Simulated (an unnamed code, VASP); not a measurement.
**Ta5As4: VASP beside the unnamed code**

File INCAR:

```
SYSTEM = Ta5As4
  ALGO = Normal
  EDIFF = 1E-7
  ENCUT = 520
  GGA = PS
  ISIF = 2
  ISMEAR = -1
  LASPH = .True.
  LCHARG = .False.
  LREAL = .False.
  LWAVE = .False.
  NBANDS = 48
  NELM = 80
  PREC = Accurate
  SIGMA = 0.1
```

File KPOINTS:

```
k-points
0
Gamma
  6 6 6
  0 0 0
```

Contents of POSCAR:

```
Ta5As4
1.0
    0.0000000000      0.0000000000      3.4391850000
    4.9124410000     -4.9124410000      1.7195930000
    4.9124410000      4.9124410000     -1.7195930000
Ta As
5 4
Direct
    0.0000000000      0.0000000000      0.0000000000
    0.3682000000      0.9368000000      0.6732000000
    0.3050000000      0.3268000000      0.9368000000
    0.6318000000      0.0632000000      0.3268000000
    0.6950000000      0.6732000000      0.0632000000
    0.2840000000      0.7678000000      0.3358000000
    0.0518000000      0.6642000000      0.7678000000
    0.7160000000      0.2322000000      0.6642000000
    0.9482000000      0.3358000000      0.2322000000
```

Input for the unnamed code:

```yaml
crystal:
  lattice:
    - [0.0, 0.0, 3.439185]
    - [4.912441, -4.912441, 1.719593]
    - [4.912441, 4.912441, -1.719593]
  atoms:
    - { symbol: Ta, position: [0.0, 0.0, 0.0] }
    - { symbol: As, position: [0.284, 0.7678, 0.3358] }
    - { symbol: As, position: [0.0518, 0.6642, 0.7678] }
    - { symbol: As, position: [0.716, 0.2322, 0.6642] }
    - { symbol: As, position: [0.9482, 0.3358, 0.2322] }
    - { symbol: Ta, position: [0.3682, 0.9368, 0.6732] }
    - { symbol: Ta, position: [0.305, 0.3268, 0.9368] }
    - { symbol: Ta, position: [0.6318, 0.0632, 0.3268] }
    - { symbol: Ta, position: [0.695, 0.6732, 0.0632] }
  symmetry: { tolerance: 0.0003 }
kpoints:
  mp_grid: { grid: [6, 6, 6], shift: [0, 0, 0] }
magnetization:
  spin_polarized: false
scf:
  occupations: { method: fermi_dirac }
hamiltonian:
  pseudopotentials: { kind: paw }
  xc: pbesol
basis:
  ecutwfc: 420
output:
  forces: true
  stress: true
  eigenvalues: true
  write_density: true
  write_potential: true
  elf: true
  volumetric_format: npy
```

Alike in both runs: task single point; functional PBEsol; k mesh 6 × 6 × 6; no spin polarisation.

|  | VASP | unnamed code |
| --- | --- | --- |
| version | VASP 6.6.1 | unnamed code |
| potentials or method | VASP PAW PBE potentials, release 64 (Ta_pv, As) | PAW plane waves |
| plane-wave cutoff (eV) | 520 | 420 |
| occupations | fermi-dirac, width 0.1 eV | fermi-dirac |
| valence electrons in the cell | 75 | 125 |

```tsv
	VASP	unnamed code	unnamed code less VASP
gap on the k mesh at the Fermi level (eV)	none	none	-
pressure (GPa)	-2.5	-2.9	-0.45
rms of the force components (eV/Å)	0.059	0.058	-0.0004
```

VASP's potentials were made for PBE, not for PBEsol. A gap of «none» marks a metal or a gap that the smearing closes. VASP's potentials hold 75 valence electrons a cell and the unnamed code's 125, so a difference there can come from the potentials and not from the codes.

Spin-orbit coupling is off throughout.
